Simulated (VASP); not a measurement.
# Fe2Cl (Fm-3m) in VASP: single point with PBE

Aim: the single point of Fe2Cl with PBE.

Program: VASP 6.6.1. These are calculated values, not measurements. Logs are shortened: lines on timing, memory, paths and dates and some standing lists are left out, and cuts for length are marked.

### Step 1. The cell of the first run

It takes space group Fm-3m (No. 225, cubic). The conventional cell has a = 5.612 Å, b = 5.612 Å, c = 5.612 Å, α = 90.00°, β = 90.00°, γ = 90.00°. Fe (site symmetry -43m) has 4 Cl at 2.43 Å and 6 Fe at 2.81 Å within 3.2 Å. Within 3.2 Å of Cl (site symmetry m-3m) lie 8 Fe at 2.43 Å.

### Step 2. Single point, PBE, collinear spin, ferromagnetic start

File INCAR:

```
ALGO = Normal ; EDIFF = 1E-6
ENCUT = 520 ; GGA = PE
ISIF = 2 ; ISMEAR = 0
ISPIN = 2 ; LASPH = True
LCHARG = True ; LELF = True
LMAXMIX = 4 ; LORBIT = 11
LREAL = False ; LVHAR = True
LWAVE = False ; MAGMOM = 3.03 3.03 0
NBANDS = 22 ; NELM = 150
PREC = Accurate ; SIGMA = 0.1
```

File KPOINTS:

```
k-points
0
Gamma
  14 14 14
```

File POSCAR:

```
Fe2Cl
1.0
    0.0000000000      2.8060021755      2.8060021755
    2.8060021755      0.0000000000      2.8060021755
    2.8060021755      2.8060021755      0.0000000000
Fe Cl
2 1
Direct
    0.2500000000      0.2500000000      0.2500000000
    0.7500000000      0.7500000000      0.7500000000
    0.0000000000      0.0000000000      0.0000000000
```

Potentials or basis: VASP PAW PBE potentials, release 64 (Fe, Cl).

Run with:

```console
$ cat potpaw_PBE.64/Fe/POTCAR potpaw_PBE.64/Cl/POTCAR > POTCAR
$ mpirun -np 1 vasp_std > vasp.out
```

OUTCAR:

```text
EDIFF = 1E-6
   ENCUT = 520
   GGA = PE
   ISIF = 2
   ISMEAR = 0
   ISPIN = 2
   LASPH = True
   LORBIT = 11
   LREAL = False
   NELM = 150
   PREC = Accurate

 ion  position               nearest neighbor table
   1  0.250  0.250  0.250-   3 2.43   3 2.43   3 2.43   3 2.43   2 2.81   2 2.81   2 2.81   2 2.81
                             2 2.81   2 2.81
   2  0.750  0.750  0.750-   3 2.43   3 2.43   3 2.43   3 2.43   1 2.81   1 2.81   1 2.81   1 2.81
                             1 2.81   1 2.81
   3  0.000  0.000  0.000-   1 2.43   2 2.43   2 2.43   2 2.43   2 2.43   1 2.43   1 2.43   1 2.43

  LATTYP: Found a face centered cubic cell.
 ALAT       =     5.6120043510

  Lattice vectors:

 A1 = (   0.0000000000,   2.8060021755,   2.8060021755)
 A2 = (   2.8060021755,   0.0000000000,   2.8060021755)
 A3 = (   2.8060021755,   2.8060021755,   0.0000000000)

Analysis of symmetry for initial positions (statically):
=====================================================================
 Subroutine PRICEL returns:
 Original cell was already a primitive cell.

 Routine SETGRP: Setting up the symmetry group for a
 face centered cubic supercell.

 Subroutine GETGRP returns: Found 48 space group operations
 (whereof 48 operations were pure point group operations)
 out of a pool of 48 trial point group operations.

The static configuration has the point symmetry O_h .

Analysis of symmetry for dynamics (positions and initial velocities):
=====================================================================
 Subroutine PRICEL returns:
 Original cell was already a primitive cell.

 Routine SETGRP: Setting up the symmetry group for a
 face centered cubic supercell.

 Subroutine GETGRP returns: Found 48 space group operations
 (whereof 48 operations were pure point group operations)
 out of a pool of 48 trial point group operations.

The dynamic configuration has the point symmetry O_h .

Analysis of structural, dynamic, and magnetic symmetry:
=====================================================================
 Subroutine PRICEL returns:
 Original cell was already a primitive cell.

 Routine SETGRP: Setting up the symmetry group for a
 face centered cubic supercell.

 Subroutine GETGRP returns: Found 48 space group operations
 (whereof 48 operations were pure point group operations)
 out of a pool of 48 trial point group operations.
[... 125 lines left out ...]
  Fermi-wavevector in a.u.,A,eV,Ry     =   1.316900  2.488580 23.595569  1.734225
  Thomas-Fermi vector in A             =   2.446979
   LORBIT       =     11    0 simple, 1 ext, 2 COOP (PROOUT), +10 PAW based schemes
   GGA     = PE    functional components
   LHFCALC =     F    Hartree Fock is set to
   AEXX    =    0.0000 exact exchange contribution
   IVDW    =     0    specifies the selected vdW correction
   LEPSILON=     F    determine dielectric tensor
   LRPA    =     F    only Hartree local field effects (RPA)
 spin polarized calculation
 Gauss-broadening in eV      SIGMA  =   0.10
  energy-cutoff  :      520.00
  volume of cell :       44.19
 maximum number of plane-waves:      1243
 NGX is ok and might be reduce to    30

 number of electron      22.9999984 magnetization       5.5080828

 Free energy of the ion-electron system (eV)
  ---------------------------------------------------
  ext. energy  EPLUGINS =         0.00000000
  ---------------------------------------------------
  free energy    TOTEN  =       -15.67211719 eV

  energy without entropy =      -15.65178363  energy(sigma->0) =      -15.66195041

 E-fermi :   6.6571     XC(G=0): -11.4051

 val. band max:        6.6534764100   @ k =  -0.3571   0.4286   0.0714
 cond. band min:       6.6575821266   @ k =  -0.3571   0.4286   0.1429
 fundamental gap:      0.0041057167
 Fermi energy:         6.6571158867

 spin component 1

 k-point     1 :       0.0000    0.0000    0.0000
  band No.  band energies     occupation
      1     -12.8000      1.00000
      2      -1.3440      1.00000
      3      -1.3440      1.00000
      4      -1.3440      1.00000
      5       2.7816      1.00000
      6       2.7816      1.00000
[... 589 lines left out ...]
     21      17.4246      0.00000
     22      19.9878      0.00000

 [... further k-points ...]

 spin component 2

 k-point     1 :       0.0000    0.0000    0.0000
  band No.  band energies     occupation
      1     -12.6721      1.00000
      2      -0.8901      1.00000
      3      -0.8901      1.00000
      4      -0.8901      1.00000
      5       3.9663      1.00000
      6       4.5268      1.00000
[... 589 lines left out ...]
     21      17.8288      0.00000
     22      20.3891      0.00000

 [... further k-points ...]

------------------------ aborting loop because EDIFF is reached ----------------------------------------

  FORCE on cell =-STRESS in cart. coord.  units (eV):
  Direction    XX          YY          ZZ          XY          YZ          ZX
  --------------------------------------------------------------------------------------
  -------------------------------------------------------------------------------------
  Total        0.0899111      0.0899111      0.0899111      0.0000000      0.0000000     -0.0000000
  in kB        3.2600915      3.2600915      3.2600915      0.0000000      0.0000000     -0.0000000
  external PRESSURE =       3.2600915 kB  Pullay stress =       0.0000000 kB

 VOLUME and BASIS-vectors are now :
 -----------------------------------------------------------------------------
  energy-cutoff  :      520.00
  volume of cell :       44.19
      direct lattice vectors                 reciprocal lattice vectors
     0.000000000  2.806002176  2.806002176    -0.178189456  0.178189456  0.178189456
     2.806002176  0.000000000  2.806002176     0.178189456 -0.178189456  0.178189456
     2.806002176  2.806002176  0.000000000     0.178189456  0.178189456 -0.178189456

 POSITION                                       TOTAL-FORCE (eV/Angst)
 -----------------------------------------------------------------------------------
      1.40300      1.40300      1.40300         0.000000      0.000000      0.000000
      4.20900      4.20900      4.20900        -0.000000     -0.000000     -0.000000
      0.00000      0.00000      0.00000        -0.000000     -0.000000      0.000000
 -----------------------------------------------------------------------------------
    total drift:                               -0.000000     -0.000000      0.000000

  FREE ENERGIE OF THE ION-ELECTRON SYSTEM (eV)
  ---------------------------------------------------
  free  energy   TOTEN  =       -15.6721171869 eV

  energy  without entropy=      -15.6517836322  energy(sigma->0) =      -15.66195041

 total charge

# of ion       s       p       d       tot
------------------------------------------
    1        0.322   0.298   6.358   6.978
    2        0.322   0.298   6.358   6.978
    3        1.608   3.407   0.000   5.016
--------------------------------------------------
tot          2.252   4.003  12.716  18.971

 magnetization (x)

# of ion       s       p       d       tot
------------------------------------------
    1       -0.002   0.001   2.724   2.723
    2       -0.002   0.001   2.724   2.723
    3        0.020   0.099   0.000   0.119
--------------------------------------------------
tot          0.017   0.101   5.447   5.565
```

stdout:

```text
POSCAR found type information on POSCAR FeCl
 POSCAR found :  2 types and       3 ions
 scaLAPACK will be used
 LDA part: xc-table for (Slater+PW92), standard interpolation
 POSCAR, INCAR and KPOINTS ok, starting setup
 FFT: planning ... GRIDC
 FFT: planning ... GRID_SOFT
 FFT: planning ... GRID
 WAVECAR not read
 entering main loop
```

Wall time 6.2 min (1 thread of Intel Xeon 8481C, shared host); peak memory 0.3 GiB.

What came out:

```yaml
Free_energy: -15.6721 eV
Pressure: 0.3 GPa
Net_moment: 5.51 μB per cell
Site_moments: Fe +2.72; Cl +0.12 μB
Valence_electrons_inside_the_program's_atomic_spheres: Fe 6.98; Cl 5.02
```

Caveat: the run started ferromagnetic, and an antiferromagnetic order may lie lower in energy. With open d or f shells a metallic result of PBE can be an artefact of self-interaction; +U or a hybrid may open a gap.
